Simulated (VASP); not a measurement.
Wanted: the native input for a VASP 6.6.1 run.

| Quantity | Value |
| --- | --- |
| Task | single point |
| Functional | LDA |
| Potentials or basis | VASP PAW LDA potentials, release 64 (Mn_pv, Si) |
| Cutoff | 520 eV |
| k mesh | 10 × 10 × 10 |
| Occupations | fermi-dirac, width 0.05 eV |
| Spin | no spin polarisation |
| Dipole correction | no |
| Further INCAR settings | ALGO = Normal; EDIFF = 1e-06; NBANDS = 30 |

The structure of Mn3Si lies in POSCAR:

```
Mn3Si
1.0
    0.0000000000      2.8986490543      2.8986490543
    2.8986490543      0.0000000000      2.8986490543
    2.8986490543      2.8986490543      0.0000000000
Mn Si
3 1
Direct
    0.5000000000      0.5000000000      0.5000000000
    0.2500000000      0.2500000000      0.2500000000
    0.7500000000      0.7500000000      0.7500000000
    0.0000000000      0.0000000000      0.0000000000
```

These files were run (other wordings do the same):

INCAR

```
SYSTEM = Mn3Si
ALGO = Normal
EDIFF = 1E-6
ENCUT = 520
GGA = CA
ISIF = 2
ISMEAR = -1
LASPH = .True.
LCHARG = .False.
LREAL = .False.
LWAVE = .False.
NBANDS = 30
NELM = 80
PREC = Accurate
SIGMA = 0.05
```

KPOINTS

```
k-points
0
Gamma
  10 10 10
  0 0 0
```

Potentials or basis: VASP PAW LDA potentials, release 64 (Mn_pv, Si).

Run with:

```sh
$ cat potpaw_LDA.64/Mn_pv/POTCAR potpaw_LDA.64/Si/POTCAR > POTCAR
$ mpirun -np 1 vasp_std > vasp.out
```

Results of the run:

```json
{"Pressure": "-35.9 GPa", "Band gap on the k mesh": "zero (an odd number of electrons rules out a gap without spin polarisation)"}
```

Caveat: the cell stands under tension; the run has no spin polarisation.

Run time: 51 s on 1 thread of Intel(R) Xeon(R) Platinum 8488C (Sapphire Rapids) (shared host), peak memory 0.18 GiB.
